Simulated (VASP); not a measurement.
# Al3B2W (P3m1) in VASP: relaxation of cell and atoms with PBE

Aim: the relaxation of cell and atoms of Al3B2W with PBE.

Program: VASP 6.6.1. These are calculated values, not measurements. Logs are shortened: lines on timing, memory, paths and dates and some standing lists are left out, and cuts for length are marked.

**1. The cell of the first run**

The structure is trigonal, space group P3m1 (No. 156). Conventional cell: a = 2.709 Å, b = 2.709 Å, c = 11.677 Å, α = 90.00°, β = 90.00°, γ = 120.00°. Al (site symmetry 3m) has 3 B at 2.05 Å and 7 Al at 2.65 to 2.71 Å within 2.8 Å. Al (site symmetry 3m) has 3 B at 2.05 Å and 7 Al at 2.65 to 2.71 Å within 2.8 Å. Within 2.9 Å of Al (site symmetry 3m) lie 3 B at 2.04 Å and 6 Al at 2.71 Å and 1 W at 2.83 Å. B (site symmetry 3m) has 6 Al at 2.05 Å and 6 B at 2.71 Å within 2.8 Å. B (site symmetry 3m) has 3 Al at 2.04 Å and 3 W at 2.18 Å and 6 B at 2.71 Å within 2.8 Å. W (site symmetry 3m) has 3 B at 2.18 Å and 6 W at 2.71 Å and 1 Al at 2.83 Å within 2.9 Å.

The cell was generated, and may not be a known phase.

**2. Relaxation of cell and atoms, PBE**

INCAR reads:

```
SYSTEM = Al3B2W
PREC = Accurate ; ENCUT = 500
EDIFF = 1E-7 ; ISMEAR = 0
SIGMA = 0.2 ; LREAL = .FALSE.
LASPH = .TRUE. ; NELM = 120
ALGO = Normal ; ISIF = 3
LWAVE = .FALSE. ; LCHARG = .FALSE.
GGA = PE ; IBRION = 2
NSW = 36 ; EDIFFG = -0.08
GGA_COMPAT = .FALSE. ; NELMIN = 4
```

KPOINTS reads:

```
Automatic mesh
0
G
  7 7 2
  0 0 0
```

POSCAR reads:

```
Al3B2W
1.0
    2.7085167600      0.0000000000      0.0000000000
   -1.3542583800      2.3456443200      0.0000000000
    0.0000000000      0.0000000000     11.6774811600
Al B W
3 2 1
Direct
    0.6666666700      0.3333333300      0.8620989900
    0.6666666700      0.3333333300      0.6351659900
    0.0000000000      0.0000000000      0.3696340000
    0.0000000000      0.0000000000      0.7487329800
    0.6666666700      0.3333333300      0.2571139900
    0.0000000000      0.0000000000      0.1272539900
```

Potentials or basis: VASP PAW PBE potentials, release 64 (Al, B, W_sv).

Started as:

```bash
$ cat potpaw_PBE.64/Al/POTCAR potpaw_PBE.64/B/POTCAR potpaw_PBE.64/W_sv/POTCAR > POTCAR
$ mpirun -np 1 vasp_std > vasp.out
```

OUTCAR:

```text
SYSTEM = Al3B2W
   PREC = Accurate
   ENCUT = 500
   EDIFF = 1E-7
   ISMEAR = 0
   LREAL = .FALSE.
   LASPH = .TRUE.
   NELM = 120
   ISIF = 3
   GGA = PE
   IBRION = 2
   NSW = 36
   EDIFFG = -0.08
   NELMIN = 4

 ion  position               nearest neighbor table
   1  0.667  0.333  0.862-   4 2.05   4 2.05   4 2.05   2 2.65
   2  0.667  0.333  0.635-   4 2.05   4 2.05   4 2.05   1 2.65
   3  0.000  0.000  0.370-   5 2.04   5 2.04   5 2.04   6 2.83
   4  0.000  0.000  0.749-   1 2.05   1 2.05   1 2.05   2 2.05   2 2.05   2 2.05
   5  0.667  0.333  0.257-   3 2.04   3 2.04   3 2.04   6 2.18   6 2.18   6 2.18
   6  0.000  0.000  0.127-   5 2.18   5 2.18   5 2.18   3 2.83

  LATTYP: Found a hexagonal cell.
 ALAT       =     2.7085167600
 C/A-ratio  =     4.3113933546

  Lattice vectors:

 A1 = (   2.7085167600,   0.0000000000,   0.0000000000)
 A2 = (  -1.3542583800,   2.3456443200,   0.0000000000)
 A3 = (   0.0000000000,   0.0000000000,  11.6774811600)

Analysis of symmetry for initial positions (statically):
=====================================================================
 Subroutine PRICEL returns:
 Original cell was already a primitive cell.

 Routine SETGRP: Setting up the symmetry group for a
 hexagonal supercell.

 Subroutine GETGRP returns: Found  6 space group operations
 (whereof  6 operations were pure point group operations)
 out of a pool of 24 trial point group operations.

The static configuration has the point symmetry C_3v.

Analysis of symmetry for dynamics (positions and initial velocities):
=====================================================================
 Subroutine PRICEL returns:
 Original cell was already a primitive cell.

 Routine SETGRP: Setting up the symmetry group for a
 hexagonal supercell.

 Subroutine GETGRP returns: Found  6 space group operations
 (whereof  6 operations were pure point group operations)
 out of a pool of 24 trial point group operations.

The dynamic configuration has the point symmetry C_3v.

 Subroutine INISYM returns: Found  6 space group operations
 (whereof  6 operations are pure point group operations),
 and found     1 'primitive' translations

----------------------------------------------------------------------------------------

                                     Primitive cell

  volume of cell :      74.1896

  direct lattice vectors                    reciprocal lattice vectors
     2.708516760  0.000000000  0.000000000     0.369205764  0.213161047  0.000000000
[... 88 lines left out ...]
   NSW    =     36    number of steps for IOM
   IBRION =      2    ionic relax: 0-MD 1-quasi-New 2-CG
   NFREE  =      1    steps in history (QN), initial steepest desc. (CG)
   ISIF   =      3    stress and relaxation
   ISYM   =      2    0-nonsym 1-usesym 2-fastsym
   POTIM  = 0.5000    time-step for ionic-motion
   TEBEG  =    0.0;   TEEND  =   0.0 temperature during run
   PSTRESS=    0.0 pullay stress
   NELECT =      29.0000    total number of electrons
   NUPDOWN=      -1.0000    fix difference up-down
   EMIN   =  10.00;   EMAX   =-10.00  energy-range for DOS
   EFERMI =   0.00;   METHOD = LEGACY
   ISMEAR =     0;   SIGMA  =   0.20  broadening in eV -4-tet -1-fermi 0-gaus
   EFERMI_NEDOS =   21; number of points for ismear=-14 and -15
   IALGO  =     38    algorithm
   IMIX   =      4    mixing-type and parameters
     AMIX     =   0.40;   BMIX     =  1.00
     AMIX_MAG =   1.60;   BMIX_MAG =  1.00
  volume/ion in A,a.u.               =      12.36        83.44
  Fermi-wavevector in a.u.,A,eV,Ry     =   1.196997  2.261997 19.494465  1.432803
  Thomas-Fermi vector in A             =   2.332924
   LORBIT       =      0    0 simple, 1 ext, 2 COOP (PROOUT), +10 PAW based schemes
   GGA     = PE    functional components
   LHFCALC =     F    Hartree Fock is set to
   AEXX    =    0.0000 exact exchange contribution
   IVDW    =     0    specifies the selected vdW correction
   LEPSILON=     F    determine dielectric tensor
   LRPA    =     F    only Hartree local field effects (RPA)
 conjugate gradient relaxation of ions
 non-spin polarized calculation
 Gauss-broadening in eV      SIGMA  =   0.20
  energy-cutoff  :      500.00
  volume of cell :       74.19
 maximum number of plane-waves:      1913
 NGX is ok and might be reduce to    20
   NGX =  9   NGY =  9   NGZ = 43

--------------------------------------- Ionic step        1  -------------------------------------------

 number of electron      29.0000006 magnetization

 Free energy of the ion-electron system (eV)
  ---------------------------------------------------
  ext. energy  EPLUGINS =         0.00000000
  ---------------------------------------------------
  free energy    TOTEN  =       -32.37382987 eV

  energy without entropy =      -32.30492753  energy(sigma->0) =      -32.33937870

------------------------ aborting loop because EDIFF is reached ----------------------------------------

  FORCE on cell =-STRESS in cart. coord.  units (eV):
  Direction    XX          YY          ZZ          XY          YZ          ZX
  --------------------------------------------------------------------------------------
  -------------------------------------------------------------------------------------
  Total       19.6101455     19.6101455      3.2370514      0.0000000      0.0000000     -0.0000000
  in kB      423.4952428    423.4952426     69.9064620      0.0000000      0.0000000     -0.0000000
  external PRESSURE =     305.6323158 kB  Pullay stress =       0.0000000 kB
[... 101 lines left out ...]
  FREE ENERGIE OF THE ION-ELECTRON SYSTEM (eV)
  ---------------------------------------------------
  free  energy   TOTEN  =       -34.2528604162 eV

  energy  without entropy=      -34.1802795034  energy(sigma->0) =      -34.21656996

[... ionic steps 4 to 11 ...]

--------------------------------------- Ionic step       12  -------------------------------------------

 number of electron      28.9999995 magnetization

------------------------ aborting loop because EDIFF is reached ----------------------------------------
[... 75 lines left out ...]
--------------------------------------- Ionic step       14  -------------------------------------------

 number of electron      28.9999996 magnetization

 Free energy of the ion-electron system (eV)
  ---------------------------------------------------
  ext. energy  EPLUGINS =         0.00000000
  ---------------------------------------------------
  free energy    TOTEN  =       -35.78720316 eV

  energy without entropy =      -35.75154991  energy(sigma->0) =      -35.76937654

 E-fermi :   8.0462     XC(G=0): -11.1530

 val. band max:        8.0142700720   @ k =   0.4286   0.0000   0.5000
 cond. band min:       8.0476760754   @ k =   0.4286   0.1429   0.0000
 fundamental gap:      0.0334060035
 Fermi energy:         8.0461965211

 k-point     1 :       0.0000    0.0000    0.0000
  band No.  band energies     occupation
      1     -65.6208      2.00000
      2     -29.9381      2.00000
      3     -29.6097      2.00000
      4     -29.6097      2.00000
      5      -3.9416      2.00000
      6      -2.7272      2.00000
[... 358 lines left out ...]
  FREE ENERGIE OF THE ION-ELECTRON SYSTEM (eV)
  ---------------------------------------------------
  free  energy   TOTEN  =       -35.7872031626 eV

  energy  without entropy=      -35.7515499142  energy(sigma->0) =      -35.76937654

 reached required accuracy - stopping structural energy minimisation
```

Run time: 5.9 min. Hardware: 1 thread of Intel Xeon Platinum 8259CL at 2.50GHz (Skylake/Cascade Lake), shared host; peak memory 0.2 GiB.

What came out:

| Property | Result |
| --- | --- |
| Free energy | -35.7872 eV |
| Relaxed volume | 13.33 Å³/atom |
| Relaxed cell | a = 3.052 Å, b = 3.052 Å, c = 9.917 Å, α = 90.00°, β = 90.00°, γ = 120.00° |
| Space group after relaxing (to 0.1 Å) | P3m1 (No. 156) |
| Energy gained by relaxing | 568.9 meV/atom |
| Ionic steps | 14 |
| Pressure after relaxing | 0.3 GPa |
| Largest force after relaxing | 0.065 eV/Å |
| Band gap on the k mesh | zero (an odd number of electrons rules out a gap without spin polarisation) |

Forces on the atoms (eV/Å):
```
Al   0.000  0.000  0.058
Al   0.000  0.000  0.018
Al   0.000  0.000 -0.065
B    0.000  0.000  0.009
B    0.000  0.000  0.001
W    0.000  0.000 -0.021
```

Step by step:
```csv
step,energy change (eV),largest force (eV/Å),pressure (GPa),volume (Å³)
1,0.0000,3.0728,30.56,74.19
2,-1.0179,1.7292,-19.86,102.02
3,-1.8790,1.4346,-6.86,88.83
4,-2.7382,1.5675,-3.83,85.66
5,-3.0385,2.6081,1.22,82.74
6,-3.3359,0.5158,-2.52,82.22
7,-3.3370,0.6615,-2.41,82.26
8,-3.3871,0.1755,0.84,79.72
9,-3.3875,0.1788,1.16,79.49
10,-3.3996,0.2803,-0.45,80.10
11,-3.3998,0.3288,-0.70,80.19
12,-3.4094,0.2262,-0.28,80.06
13,-3.4113,0.1785,0.00,79.97
14,-3.4134,0.0651,0.25,79.98
```

Final structure:
```yaml
crystal:
  lattice:
    - [3.05160, 0.00000, 0.00000]
    - [-1.52580, 2.64276, 0.00000]
    - [0.00000, 0.00000, 9.91683]
  atoms:
    - { symbol: Al, position: [0.66667, 0.33333, 0.89241] }
    - { symbol: Al, position: [0.66667, 0.33333, 0.61601] }
    - { symbol: Al, position: [0.00000, 0.00000, 0.38184] }
    - { symbol: B, position: [0.00000, 0.00000, 0.75560] }
    - { symbol: B, position: [0.66667, 0.33333, 0.24297] }
    - { symbol: W, position: [0.00000, 0.00000, 0.11118] }
```

Caveat: the k points lie up to 0.34 Å⁻¹ apart in the final cell, too coarse for converged energies and pressures of a metal; a cell axis changed by over 15 % at a fixed basis, so the end point is rough; spin-orbit coupling is left out, which moves the levels of the heavy elements; the relaxation stopped at a loose force limit of 0.08 eV/Å, so its end isn't a converged minimum.

The gap in the log of VASP goes by the Fermi energy; the results here count the filled bands.